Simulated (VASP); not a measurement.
A run of VASP 6.6.1 is set up as follows.

Contents of INCAR:

```
SYSTEM = Mn
ALGO     = Fast           ! electronic algorithm
EDIFF    = 1E-6           ! SCF threshold, eV
ENCUT    = 520            ! plane-wave cutoff, eV
GGA      = PS             ! functional
ISIF     = 2              ! what is computed and relaxed
ISMEAR   = 0              ! smearing method
LASPH    = .True.         ! aspherical terms in the spheres
LCHARG   = .False.        ! write CHGCAR
LREAL    = .False.        ! projectors in reciprocal space
LWAVE    = .False.        ! write WAVECAR
NBANDS   = 20             ! bands
NELM     = 100            ! most SCF steps
PREC     = Accurate       ! precision mode
SIGMA    = 0.15           ! smearing width, eV
```

KPOINTS

```
k-points
0
Gamma
  21 21 12
  0 0 0
```

Contents of POSCAR:

```
Mn
1.0
    2.4836457705      0.0000000000      0.0000000000
   -1.2418228852      2.1509003313      0.0000000000
    0.0000000000      0.0000000000      4.0865879250
Mn
2
Direct
    0.6666666667      0.3333333333      0.7500000000
    0.3333333333      0.6666666667      0.2500000000
```

Potentials or basis: VASP PAW PBE potentials, release 64 (Mn_pv).

The run is started by

```bash
$ cat potpaw_PBE.64/Mn_pv/POTCAR > POTCAR
$ mpirun -np 1 vasp_std > vasp.out
```

Question: What does it give for the pressure?

Answer: -15.3 GPa.

Question: Predict the band gap on the k mesh.

Answer: Zero (band 13 reaches 10.95 eV, above the bottom of band 14 at 9.02 eV).

Stress tensor (GPa, compression positive):
```
-13.36   0.00   0.00
  0.00 -13.36   0.00
  0.00   0.00 -19.21
```

Caveat: the cell differs from its parent crystal (strain +0.000 along x and y, +0.015 along z); the PAW data sets were made with another functional, which shifts forces and pressure a little; the run has no spin polarisation. Spin polarisation is off, so any magnetic state and its effect on volume and gap are missing.

Cost: the PBEsol single point behind this (2 atoms in its input) took 2.8 min of wall time on one MPI rank of Intel Xeon Platinum 8375C (Ice Lake). The host was shared with other jobs.
